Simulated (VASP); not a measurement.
Write the native input for VASP 6.6.1 that does the following.

```yaml
Task: single point
Functional: PBE
Potentials_or_basis: VASP PAW PBE potentials, release 64 (Al, N)
Cutoff: 520 eV
k_mesh: 9 × 9 × 1
Occupations: gaussian, width 0.1 eV
Spin: collinear spin, ferromagnetic start
Starting_moments: "[0.0, 0.0, 0.0, 3.0] μB"
Dipole_correction: yes
Further_INCAR_settings: ALGO = Normal; EDIFF = 1e-06; NBANDS = 19
```

The structure of Al3N lies in POSCAR:

```
Al3N
1.0
    2.8567582918      0.0000000000      0.0000000000
    0.0000000000      2.8567582918      0.0000000000
    0.0000000000      0.0000000000     21.1746954317
Al N
3 1
Direct
    0.5000000000      0.5000000000      0.1889047242
    0.0000000000      0.0000000000      0.2873641967
    0.5000000000      0.5000000000      0.3860596464
    0.5000000000      0.6666666667      0.4644551070
```

These files were run (other wordings do the same):

INCAR

```
SYSTEM = Al3N
ALGO = Normal ; DIPOL = 0.5 0.5 0.332
EDIFF = 1E-6 ; ENCUT = 520
GGA = PE ; IDIPOL = 3
ISIF = 2 ; ISMEAR = 0
ISPIN = 2 ; LASPH = .TRUE.
LCHARG = .FALSE. ; LDIPOL = .TRUE.
LORBIT = 11 ; LREAL = .FALSE.
LWAVE = .FALSE. ; MAGMOM = 0 0 0 3
NBANDS = 19 ; NELM = 150
PREC = Accurate ; SIGMA = 0.1
```

KPOINTS

```
k-points
0
G
  9 9 1
  0 0 0
```

Potentials or basis: VASP PAW PBE potentials, release 64 (Al, N).

Run with:

```sh
$ cat potpaw_PBE.64/Al/POTCAR potpaw_PBE.64/N/POTCAR > POTCAR
$ mpirun -np 1 vasp_std > vasp.out
```

It gave:

| Property | Result |
| --- | --- |
| Largest force | 2.187 eV/Å |
| Band gap on the k mesh | zero (filled and empty bands overlap) |
| Net moment | 0.00 μB per cell |
| Valence electrons inside the program's atomic spheres | Al 0.76, 0.84 (each value once); N 3.42 |

Run time: 4 min on 1 thread of Intel(R) Xeon(R) 6975P-C (Granite Rapids), on a shared host, peak memory 0.42 GiB.
